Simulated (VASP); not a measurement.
Write the native input for VASP 6.6.1 that does the following.

* Task: relaxation of cell and atoms
* Functional: PBEsol
* Potentials or basis: VASP PAW PBE potentials, release 64 (Ir)
* Cutoff: 600 eV
* k mesh: 12 × 12 × 12
* Occupations: fermi-dirac, width 0.05 eV
* Spin: no spin polarisation
* Target pressure: 10 GPa
* Dipole correction: no
* Further INCAR settings: ALGO = Normal; EDIFF = 1e-06; IBRION = 2; EDIFFG = -0.02; NSW = 80; ISIF = 3

The structure of Ir lies in POSCAR:

```
Ir
1.0
    0.0000000000      1.9156000000      1.9156000000
    1.9156000000      0.0000000000      1.9156000000
    1.9156000000      1.9156000000      0.0000000000
Ir
1
Direct
    0.0000000000      0.0000000000      0.0000000000
```

These files were run (other wordings do the same):

INCAR

```
  PREC = Accurate
  ENCUT = 600
  EDIFF = 1E-6
  ISMEAR = -1
  SIGMA = 0.05
  LREAL = False
  LASPH = True
  NELM = 60
  ALGO = Normal
  ISIF = 3
  LWAVE = False
  LCHARG = False
  GGA = PS
  IBRION = 2
  NSW = 80
  EDIFFG = -0.02
  PSTRESS = 100.0
```

KPOINTS

```
regular mesh
0
Gamma
  12 12 12
```

Potentials or basis: VASP PAW PBE potentials, release 64 (Ir).

Run with:

```console
$ cat potpaw_PBE.64/Ir/POTCAR > POTCAR
$ mpirun -np 1 vasp_std > vasp.out
```

It gave:

| Item | Value |
| --- | --- |
| Relaxed volume | 13.74 Å³/atom |
| Relaxed cell | a = 2.688 Å, b = 2.688 Å, c = 2.688 Å, α = 60.00°, β = 60.00°, γ = 60.00° |
| Space group after relaxing (to 0.1 Å) | Fm-3m (No. 225) |
| Energy change on relaxing (the run minimises the enthalpy) | +10.0 meV/atom |
| Ionic steps | 4 |
| Pressure after relaxing | 9.9 GPa |
| Band gap on the k mesh | zero (an odd number of electrons rules out a gap without spin polarisation) |

Caveat: the cell is relaxed towards a set pressure, so the run minimises the enthalpy, not the energy; the PAW data sets were made with another functional, which shifts forces and pressure a little; spin-orbit coupling is left out, which moves the levels of the heavy elements.

Run time: 17 s on 1 thread of Intel(R) Xeon(R) 6975P-C (Granite Rapids), on a shared host, peak memory 0.16 GiB.
